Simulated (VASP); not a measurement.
Set up this calculation in VASP 6.6.1, as the native input.

| Item | Value |
| --- | --- |
| Task | single point |
| Functional | PBE |
| Potentials or basis | VASP PAW PBE potentials, release 64 (S, Cs_sv, H) |
| Cutoff | 520 eV |
| k mesh | 5 × 5 × 5 |
| Occupations | gaussian, width 0.0147 eV |
| Spin | no spin polarisation |
| Dipole correction | no |
| Further INCAR settings | ALGO = Normal; EDIFF = 1e-06; NBANDS = 26 |

The structure of CsH2S4 lies in POSCAR:

```
CsH2S4
1.0
    0.0000000000      4.7222216994      0.0000000000
    4.7222216994      0.0000000000      0.0000000000
    2.3611108497      2.3611108497     -4.6033566071
S Cs H
4 1 2
Direct
    0.2824344321      0.3467092425      0.6627150000
    0.6532907575     -0.0548505679      0.3372850000
    1.0548505679      0.9905757575      0.6627150000
    0.0094242425      0.7175655679      0.3372850000
    0.5000000000      0.5000000000      0.0000000000
    0.7500000000      0.2500000000      0.5000000000
    0.0000000000      0.0000000000      0.0000000000
```

These files were run (other wordings do the same):

INCAR

```
SYSTEM = CsH2S4
ALGO = Normal ; EDIFF = 1E-6
ENCUT = 520 ; GGA = PE
ISIF = 2 ; ISMEAR = 0
LASPH = .True. ; LCHARG = .False.
LREAL = .False. ; LWAVE = .False.
NBANDS = 26 ; NELM = 100
PREC = Accurate ; SIGMA = 0.0147
```

KPOINTS

```
k-points
0
Gamma
  5 5 5
  0 0 0
```

Potentials or basis: VASP PAW PBE potentials, release 64 (S, Cs_sv, H).

The run is started by

```sh
$ cat potpaw_PBE.64/S/POTCAR potpaw_PBE.64/Cs_sv/POTCAR potpaw_PBE.64/H/POTCAR > POTCAR
$ mpirun -np 1 vasp_std > vasp.out
```

Results of the run:

- Pressure: 19.9 GPa
- Largest force: 0.192 eV/Å
- Band gap on the k mesh: zero (an odd number of electrons rules out a gap without spin polarisation)

Caveat: the cell stands under pressure; spin-orbit coupling is left out, which moves the levels of the heavy elements; an odd number of electrons without spin polarisation forces a metal; a magnetic or distorted state may lie lower.

Wall time 27 s on 1 thread of AMD EPYC 9R45 96-Core Processor (Zen 5) (shared host), peak memory 0.21 GiB.
